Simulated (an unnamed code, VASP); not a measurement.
# Sb in VASP and in the unnamed code

```xyz
1
Lattice="2.6922 0.0000 0.0000 0.0000 2.6922 0.0000 0.0000 0.0000 2.6922" Properties=species:S:1:pos:R:3 pbc="T T T"
Sb    0.0000    0.0000    0.0000
```

Change from the starting cell: volume scaled by 0.68, crystal datasets.

Alike in both runs: task single point; functional PBEsol; k mesh 14 × 14 × 14; occupations fermi-dirac, width 0.05 eV; no spin polarisation.

|  | VASP | unnamed code |
| --- | --- | --- |
| version | VASP 6.6.1 | unnamed code |
| potentials or method | VASP PAW PBE potentials, release 64 (Sb), cutoff 500 eV | all-electron PAW with datasets made for the crystal, scalar-relativistic |

|  | VASP | unnamed code | unnamed code less VASP |
| --- | --- | --- | --- |
| pressure (GPa) | 60.5 | 58.7 | -1.77 |

VASP's potentials were made for PBE, not for PBEsol. Both programs put the cell under a high pressure, so it lies far from rest at this level. The unnamed code ran all-electron here, and VASP with PAW potentials.

Neither program's run includes spin-orbit coupling. Noted on VASP's run: the cell as given lies far from equilibrium.

Cost of the runs:

|  | VASP | unnamed code |
| --- | --- | --- |
| wall time | not given | 6.7 s |
| run on | 1 core | 1 thread |
| processor | Intel Xeon 8259CL | Arm Neoverse V1 |
| launch command | `mpirun -np 1 vasp_std > vasp.out` | `dft run input.yaml --threads 1 --pin off --max-ram 2048MiB --backend cpu --events-out ev --progress --plain --runs-dir out` |

Each time is that of a single run on a shared host, so it is rough. A time includes anything else that the run computed. The unnamed code was a development build. These times show the scale of the cost.
